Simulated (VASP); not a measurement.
Input of a VASP 6.6.1 run:

File INCAR:

```
PREC = Accurate
ENCUT = 600
EDIFF = 1E-8
ISMEAR = 0
SIGMA = 0.01
LREAL = False
LASPH = True
NELM = 80
ALGO = Normal
ISIF = 3
LWAVE = False
LCHARG = True
GGA = CA
NBANDS = 16
IBRION = 6
NFREE = 2
POTIM = 0.015
NSW = 1
```

File KPOINTS:

```
regular mesh
0
Gamma
  8 8 8
```

Contents of POSCAR:

```
ZnSe
1.0
    0.0000000000      2.7279558776      2.7279558776
    2.7279558776      0.0000000000      2.7279558776
    2.7279558776      2.7279558776      0.0000000000
Zn Se
1 1
Direct
    0.0000000000      0.0000000000      0.0000000000
    0.7500000000      0.7500000000      0.7500000000
```

Potentials or basis: VASP PAW LDA potentials, release 64 (Zn, Se).

The run is started by

```bash
$ cat potpaw_LDA.64/Zn/POTCAR potpaw_LDA.64/Se/POTCAR > POTCAR
$ mpirun -np 1 vasp_std > vasp.out
```

**Question.** Predict the elastic constants C11, C12, C44.

**Answer.** 119, 84, 43 GPa.

**Question.** Estimate the Voigt bulk modulus.

**Answer.** 96 GPa.

**Question.** Estimate the highest phonon frequency at Γ, LO-TO splitting left out.

**Answer.** 244 cm⁻¹.

Phonon frequencies in cm⁻¹ (negative: imaginary):
```tsv
q point	frequencies
(0.000, 0.000, 0.000)	0 0 0 244 244 244
```

On the elastic constants: the cell is under a pressure of 5.4 GPa, the mean of the first three numbers on the first "in kB" line of OUTCAR. By convention, VASP's IBRION = 6 tables give the curvature of the energy in logarithmic strain, while the moduli and stability follow from the slopes of stress against strain. In a stressed cell the two differ by the pressure in the nine constants of the upper-left block (C11, C12, …, C33). So 5.4 GPa was added to those nine, and the others, such as C44, are unchanged. That makes C11 119 GPa in place of 114, and the Voigt bulk modulus 96 GPa in place of 90.

Caveat: the cell is under stress, which shifts elastic constants.

Run time: the LDA elastic-constant run behind this (2 atoms in its input) took 7.6 min of wall time on one MPI rank of AMD EPYC 9R45 (Zen 5). The host was shared with other jobs.
